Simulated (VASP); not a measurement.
# Rb3Sn in VASP: notebook

The runs below take Rb3Sn through single point, with PBE.

All numbers are computed with VASP 6.6.1; they aren't measurements. Logs are shortened: lines on timing, memory, paths and dates and some standing lists are left out, and cuts for length are marked.

### 1 The cell of the first run

Symmetry: Fm-3m, No. 225, cubic system. The conventional cell has a = 9.317 Å, b = 9.317 Å, c = 9.317 Å, α = 90.00°, β = 90.00°, γ = 90.00°. Rb (site symmetry -43m) has 10 Rb at 4.03 to 4.66 Å and 4 Sn at 4.03 Å within 5.3 Å. Rb (site symmetry m-3m) has 8 Rb at 4.03 Å and 6 Sn at 4.66 Å within 5.3 Å. Sn (site symmetry m-3m) has 14 Rb at 4.03 to 4.66 Å within 5.3 Å.

### 2 Single point, PBE

INCAR

```
SYSTEM = Rb3Sn
PREC = Accurate ; ENCUT = 520
EDIFF = 1E-6 ; ISMEAR = 0
SIGMA = 0.1 ; LREAL = .False.
LASPH = .True. ; NELM = 100
ALGO = Normal ; ISIF = 2
LWAVE = .False. ; LCHARG = .False.
GGA = PE ; NBANDS = 28
```

KPOINTS

```
regular mesh
0
Gamma
  5 5 5
  0 0 0
```

POSCAR

```
Rb3Sn
1.0
    0.0000000000      4.6585840000      4.6585840000
    4.6585840000      0.0000000000      4.6585840000
    4.6585840000      4.6585840000      0.0000000000
Rb Sn
3 1
Direct
    0.2500000000      0.2500000000      0.2500000000
    0.7500000000      0.7500000000      0.7500000000
    0.5000000000      0.5000000000      0.5000000000
    0.0000000000      0.0000000000      0.0000000000
```

Potentials or basis: VASP PAW PBE potentials, release 64 (Rb_sv, Sn_d).

The run is started by

```bash
$ cat potpaw_PBE.64/Rb_sv/POTCAR potpaw_PBE.64/Sn_d/POTCAR > POTCAR
$ mpirun -np 1 vasp_std > vasp.out
```

OUTCAR:

```text
SYSTEM = Rb3Sn
   PREC = Accurate
   ENCUT = 520
   EDIFF = 1E-6
   ISMEAR = 0
   LREAL = .False.
   LASPH = .True.
   NELM = 100
   ISIF = 2
   GGA = PE

 ion  position               nearest neighbor table
   1  0.250  0.250  0.250-   4 4.03   4 4.03   4 4.03   3 4.03   4 4.03   3 4.03   3 4.03   3 4.03
                             2 4.66   2 4.66   2 4.66   2 4.66   2 4.66   2 4.66
   2  0.750  0.750  0.750-   3 4.03   3 4.03   3 4.03   3 4.03   4 4.03   4 4.03   4 4.03   4 4.03
                             1 4.66   1 4.66   1 4.66   1 4.66   1 4.66   1 4.66
   3  0.500  0.500  0.500-   1 4.03   1 4.03   1 4.03   1 4.03   2 4.03   2 4.03   2 4.03   2 4.03
                             4 4.66   4 4.66   4 4.66   4 4.66   4 4.66   4 4.66
   4  0.000  0.000  0.000-   2 4.03   2 4.03   2 4.03   1 4.03   2 4.03   1 4.03   1 4.03   1 4.03
                             3 4.66   3 4.66   3 4.66   3 4.66   3 4.66   3 4.66

  LATTYP: Found a face centered cubic cell.
 ALAT       =     9.3171680000

  Lattice vectors:

 A1 = (   0.0000000000,   4.6585840000,   4.6585840000)
 A2 = (   4.6585840000,   0.0000000000,   4.6585840000)
 A3 = (   4.6585840000,   4.6585840000,   0.0000000000)

Analysis of symmetry for initial positions (statically):
=====================================================================
 Subroutine PRICEL returns:
 Original cell was already a primitive cell.

 Routine SETGRP: Setting up the symmetry group for a
 face centered cubic supercell.

 Subroutine GETGRP returns: Found 48 space group operations
 (whereof 48 operations were pure point group operations)
 out of a pool of 48 trial point group operations.

The static configuration has the point symmetry O_h .

Analysis of symmetry for dynamics (positions and initial velocities):
=====================================================================
 Subroutine PRICEL returns:
 Original cell was already a primitive cell.

 Routine SETGRP: Setting up the symmetry group for a
 face centered cubic supercell.

 Subroutine GETGRP returns: Found 48 space group operations
 (whereof 48 operations were pure point group operations)
 out of a pool of 48 trial point group operations.

The dynamic configuration has the point symmetry O_h .

 Subroutine INISYM returns: Found 48 space group operations
 (whereof 48 operations are pure point group operations),
 and found     1 'primitive' translations

----------------------------------------------------------------------------------------

                                     Primitive cell

  volume of cell :     202.2050

  direct lattice vectors                    reciprocal lattice vectors
     0.000000000  4.658584000  4.658584000    -0.107328751  0.107328751  0.107328751
     4.658584000  0.000000000  4.658584000     0.107328751 -0.107328751  0.107328751
     4.658584000  4.658584000  0.000000000     0.107328751  0.107328751 -0.107328751

  length of vectors
     6.588232674  6.588232674  6.588232674     0.185898849  0.185898849  0.185898849

  position of ions in fractional coordinates (direct lattice)
     0.250000000  0.250000000  0.250000000
     0.750000000  0.750000000  0.750000000
     0.500000000  0.500000000  0.500000000
     0.000000000  0.000000000  0.000000000

  ion indices of the primitive-cell ions
   primitive index   ion index
                 1           1
                 2           2
                 3           3
                 4           4

----------------------------------------------------------------------------------------

 KPOINTS: regular mesh

Automatic generation of k-mesh.
 Grid dimensions read from file:
 generate k-points for:    5    5    5

 Generating k-lattice:

  Cartesian coordinates                     Fractional coordinates (reciprocal lattice)
    -0.021465750  0.021465750  0.021465750     0.200000000  0.000000000  0.000000000
     0.021465750 -0.021465750  0.021465750     0.000000000  0.200000000  0.000000000
     0.021465750  0.021465750 -0.021465750     0.000000000  0.000000000  0.200000000

  Length of vectors
     0.037179770  0.037179770  0.037179770

  Shift w.r.t. Gamma in fractional coordinates (k-lattice)
     0.000000000  0.000000000  0.000000000

 Subroutine IBZKPT returns following result:
 ===========================================

 Found     10 irreducible k-points:

 Following reciprocal coordinates:
            Coordinates               Weight
  0.000000  0.000000  0.000000      1.000000
  0.200000  0.000000  0.000000      8.000000
  0.400000  0.000000  0.000000      8.000000
  0.200000  0.200000  0.000000      6.000000
  0.400000  0.200000  0.000000     24.000000
 -0.400000  0.200000  0.000000     24.000000
 -0.200000  0.200000  0.000000     12.000000
  0.400000  0.400000  0.000000      6.000000
 -0.400000  0.400000  0.000000     12.000000
 -0.400000  0.400000  0.200000     24.000000
   k-points           NKPTS =     10   k-points in BZ     NKDIM =     10   number of bands    NBANDS=     28
   number of dos      NEDOS =    301   number of ions     NIONS =      4
   total plane-waves  NPLWV = 125000
   dimension x,y,z NGX =    50 NGY =   50 NGZ =   50
   dimension x,y,z NGXF=   100 NGYF=  100 NGZF=  100
   ions per type =               3   1
   NGX,Y,Z   is equivalent  to a cutoff of  12.62, 12.62, 12.62 a.u.
   NGXF,Y,Z  is equivalent  to a cutoff of  25.23, 25.23, 25.23 a.u.
 SYSTEM =  Rb3Sn
   PREC   = accura    normal or accurate (medium, high low for compatibility)
   ISTART =      0    job   : 0-new  1-cont  2-samecut
   ICHARG =      2    charge: 1-file 2-atom 10-const
   ISPIN  =      1    spin polarized calculation?
   LNONCOLLINEAR =      F non collinear calculations
   LSORBIT =      F    spin-orbit coupling
   LASPH  =      T    aspherical Exc in radial PAW
   ENCUT  =  520.0 eV  38.22 Ry    6.18 a.u.  12.25 12.25 12.25*2*pi/ulx,y,z
   NELM   =    100;   NELMIN=  2; NELMDL= -5     # of ELM steps
   EDIFF  = 0.1E-05   stopping-criterion for ELM
   LREAL  =      F    real-space projection
   EDIFFG = 0.1E-04   stopping-criterion for IOM
   NSW    =      0    number of steps for IOM
   IBRION =     -1    ionic relax: 0-MD 1-quasi-New 2-CG
   NFREE  =      0    steps in history (QN), initial steepest desc. (CG)
   ISIF   =      2    stress and relaxation
   ISYM   =      2    0-nonsym 1-usesym 2-fastsym
   POTIM  = 0.5000    time-step for ionic-motion
   TEBEG  =    0.0;   TEEND  =   0.0 temperature during run
   PSTRESS=    0.0 pullay stress
   NELECT =      41.0000    total number of electrons
   NUPDOWN=      -1.0000    fix difference up-down
   EMIN   =  10.00;   EMAX   =-10.00  energy-range for DOS
   EFERMI =   0.00;   METHOD = LEGACY
   ISMEAR =     0;   SIGMA  =   0.10  broadening in eV -4-tet -1-fermi 0-gaus
   EFERMI_NEDOS =   21; number of points for ismear=-14 and -15
   IALGO  =     38    algorithm
   IMIX   =      4    mixing-type and parameters
     AMIX     =   0.40;   BMIX     =  1.00
     AMIX_MAG =   1.60;   BMIX_MAG =  1.00
  volume/ion in A,a.u.               =      50.55       341.14
  Fermi-wavevector in a.u.,A,eV,Ry     =   0.961772  1.817486 12.585466  0.925006
  Thomas-Fermi vector in A             =   2.091173
   LORBIT       =      0    0 simple, 1 ext, 2 COOP (PROOUT), +10 PAW based schemes
   GGA     = PE    functional components
   LHFCALC =     F    Hartree Fock is set to
   AEXX    =    0.0000 exact exchange contribution
   IVDW    =     0    specifies the selected vdW correction
   LEPSILON=     F    determine dielectric tensor
   LRPA    =     F    only Hartree local field effects (RPA)
 non-spin polarized calculation
 Gauss-broadening in eV      SIGMA  =   0.10
  energy-cutoff  :      520.00
  volume of cell :      202.20
 maximum number of plane-waves:      5577
 NGX is ok and might be reduce to    50
   NGX = 25   NGY = 25   NGZ = 25

 number of electron      41.0000009 magnetization

 Free energy of the ion-electron system (eV)
  ---------------------------------------------------
  ext. energy  EPLUGINS =         0.00000000
  ---------------------------------------------------
  free energy    TOTEN  =        -6.61063626 eV

  energy without entropy =       -6.55624508  energy(sigma->0) =       -6.58344067

 E-fermi :   1.3630     XC(G=0):  -7.1670

 val. band max:        1.3444371717   @ k =   0.2000   0.0000   0.0000
 cond. band min:       1.3785239467   @ k =   0.4000   0.2000   0.0000
 fundamental gap:      0.0340867750
 Fermi energy:         1.3630060856

 k-point     1 :       0.0000    0.0000    0.0000
  band No.  band energies     occupation
      1     -27.3466      2.00000
      2     -26.5928      2.00000
      3     -26.5819      2.00000
      4     -19.1080      2.00000
      5     -19.1080      2.00000
      6     -19.1080      2.00000
[... 20 lines left out ...]
     27       4.3159      0.00000
     28       5.9841      0.00000

 k-point     2 :       0.2000    0.0000    0.0000
  band No.  band energies     occupation
      1     -27.3463      2.00000
      2     -26.5921      2.00000
      3     -26.5831      2.00000
      4     -19.1079      2.00000
      5     -19.1079      2.00000
      6     -19.1079      2.00000
[... 20 lines left out ...]
     27       4.3526      0.00000
     28       5.1962      0.00000

 k-point     3 :       0.4000    0.0000    0.0000
  band No.  band energies     occupation
      1     -27.3457      2.00000
      2     -26.5897      2.00000
      3     -26.5862      2.00000
      4     -19.1079      2.00000
      5     -19.1079      2.00000
      6     -19.1078      2.00000
[... 20 lines left out ...]
     27       4.4717      0.00000
     28       4.7158      0.00000

 k-point     4 :       0.2000    0.2000    0.0000
  band No.  band energies     occupation
      1     -27.3461      2.00000
      2     -26.5920      2.00000
      3     -26.5834      2.00000
      4     -19.1079      2.00000
      5     -19.1079      2.00000
      6     -19.1079      2.00000
[... 144 lines left out ...]
     27       4.9039      0.00000
     28       5.5486      0.00000

 k-point     9 :      -0.4000    0.4000    0.0000
  band No.  band energies     occupation
      1     -27.3452      2.00000
      2     -26.5895      2.00000
      3     -26.5868      2.00000
      4     -19.1079      2.00000
      5     -19.1078      2.00000
      6     -19.1078      2.00000
[... 20 lines left out ...]
     27       5.0734      0.00000
     28       5.2091      0.00000

 k-point    10 :      -0.4000    0.4000    0.2000
  band No.  band energies     occupation
      1     -27.3453      2.00000
      2     -26.5891      2.00000
      3     -26.5871      2.00000
      4     -19.1079      2.00000
      5     -19.1078      2.00000
      6     -19.1078      2.00000
[... 20 lines left out ...]
     27       4.8792      0.00000
     28       5.1577      0.00000

------------------------ aborting loop because EDIFF is reached ----------------------------------------

  FORCE on cell =-STRESS in cart. coord.  units (eV):
  Direction    XX          YY          ZZ          XY          YZ          ZX
  --------------------------------------------------------------------------------------
  -------------------------------------------------------------------------------------
  Total       -0.0083966     -0.0083966     -0.0083966      0.0000000     -0.0000000      0.0000000
  in kB       -0.0665307     -0.0665307     -0.0665307      0.0000000     -0.0000000      0.0000000
  external PRESSURE =      -0.0665307 kB  Pullay stress =       0.0000000 kB

 VOLUME and BASIS-vectors are now :
 -----------------------------------------------------------------------------
  energy-cutoff  :      520.00
  volume of cell :      202.20
      direct lattice vectors                 reciprocal lattice vectors
     0.000000000  4.658584000  4.658584000    -0.107328751  0.107328751  0.107328751
     4.658584000  0.000000000  4.658584000     0.107328751 -0.107328751  0.107328751
     4.658584000  4.658584000  0.000000000     0.107328751  0.107328751 -0.107328751

 POSITION                                       TOTAL-FORCE (eV/Angst)
 -----------------------------------------------------------------------------------
      2.32929      2.32929      2.32929         0.000000      0.000000      0.000000
      6.98788      6.98788      6.98788        -0.000000     -0.000000     -0.000000
      4.65858      4.65858      4.65858         0.000000      0.000000     -0.000000
      0.00000      0.00000      0.00000         0.000000      0.000000     -0.000000
 -----------------------------------------------------------------------------------
    total drift:                               -0.000000     -0.000000     -0.000000

  FREE ENERGIE OF THE ION-ELECTRON SYSTEM (eV)
  ---------------------------------------------------
  free  energy   TOTEN  =        -6.6106362641 eV

  energy  without entropy=       -6.5562450752  energy(sigma->0) =       -6.58344067
```

It took 55 s on 1 thread of Intel Xeon Platinum 8488C (Sapphire Rapids), shared host; peak memory 0.35 GiB.

Results:

```yaml
Free_energy: -6.6106 eV
Pressure: 0.0 GPa
Band_gap_on_the_k_mesh: zero (an odd number of electrons rules out a gap without spin polarisation)
```

Caveat: spin-orbit coupling is left out, which moves the levels of the heavy elements.

### 3 Single point, PBE

INCAR

```
ALGO = Normal
EDIFF = 1E-6
ENCUT = 520
GGA = PE
ISIF = 2
ISMEAR = 0
LASPH = T
LCHARG = F
LREAL = F
LWAVE = F
NBANDS = 28
NELM = 100
PREC = Accurate
SIGMA = 0.1
```

KPOINTS

```
k-points
0
Gamma
  5 5 5
```

POSCAR: that of step 2 with these lines changed.

```diff
@@ -8,3 +8,3 @@
 Direct
-    0.2500000000      0.2500000000      0.2500000000
+    0.2478534250      0.2521465750      0.2478534250
     0.7500000000      0.7500000000      0.7500000000
```

Potentials or basis: VASP PAW PBE potentials, release 64 (Rb_sv, Sn_d).

The run is started by

```bash
$ cat potpaw_PBE.64/Rb_sv/POTCAR potpaw_PBE.64/Sn_d/POTCAR > POTCAR
$ mpirun -np 1 vasp_std > vasp.out
```

Wall time 2 min (1 thread of Intel Xeon Platinum 8488C (Sapphire Rapids), shared host); peak memory 0.42 GiB.

The run converged. Its results:

- Free energy: -6.6104 eV
- Pressure: 0.0 GPa
- Largest force: 0.020 eV/Å
- Band gap on the k mesh: zero (an odd number of electrons rules out a gap without spin polarisation)

Forces in eV/Å, atoms in the order of the input:
```
Rb   0.000  0.020  0.000
Rb   0.000 -0.005  0.000
Rb   0.000 -0.008  0.000
Sn   0.000 -0.008  0.000
```

Levels at points of the mesh, in eV from the Fermi level:
```tsv
k point	band 19	band 20	band 21	band 22	band 23	band 24
(0.00, 0.00, 0.00)	0.02	0.02	0.02	0.07	1.95	1.95
```

Caveat: spin-orbit coupling is left out, which moves the levels of the heavy elements.

### 4 Single point, PBE

INCAR

```
ALGO     = Normal         # electronic algorithm
EDIFF    = 1E-6           # SCF threshold, eV
ENCUT    = 520            # plane-wave cutoff, eV
GGA      = PE             # functional
ISIF     = 2              # what is computed and relaxed
ISMEAR   = 0              # smearing method
LASPH    = True           # aspherical terms in the spheres
LCHARG   = False          # write CHGCAR
LREAL    = False          # projectors in reciprocal space
LWAVE    = False          # write WAVECAR
NBANDS   = 28             # bands
NELM     = 80             # most SCF steps
PREC     = Accurate       # precision mode
SIGMA    = 0.1            # smearing width, eV
```

KPOINTS is that of step 3.

POSCAR: that of step 3 with these lines changed.

```diff
@@ -8,3 +8,3 @@
 Direct
-    0.2478534250      0.2521465750      0.2478534250
+    0.2489267125      0.2510732875      0.2489267125
     0.7500000000      0.7500000000      0.7500000000
```

The run is started by

```bash
$ cat potpaw_PBE.64/Rb_sv/POTCAR potpaw_PBE.64/Sn_d/POTCAR > POTCAR
$ mpirun -np 1 vasp_std > vasp.out
```

It took 1.9 min on 1 thread of Intel Xeon Platinum 8488C (Sapphire Rapids), shared host; peak memory 0.42 GiB.

It converged, with:

| Item | Value |
| --- | --- |
| Free energy | -6.6106 eV |
| Pressure | 0.0 GPa |
| Largest force | 0.010 eV/Å |
| Band gap on the k mesh | zero (an odd number of electrons rules out a gap without spin polarisation) |

Forces in eV/Å, atoms in the order of the input:
```
Rb   0.000  0.010  0.000
Rb   0.000 -0.002  0.000
Rb   0.000 -0.004  0.000
Sn   0.000 -0.004  0.000
```

Levels at points of the mesh, in eV from the Fermi level:
```csv
k point,band 19,band 20,band 21,band 22,band 23,band 24
"(0.00, 0.00, 0.00)",0.02,0.02,0.02,0.07,1.95,1.95
```

Caveat: spin-orbit coupling is left out, which moves the levels of the heavy elements.

[end of part 1 of 2]

The gap in the log of VASP goes by the Fermi energy; the results here count the filled bands.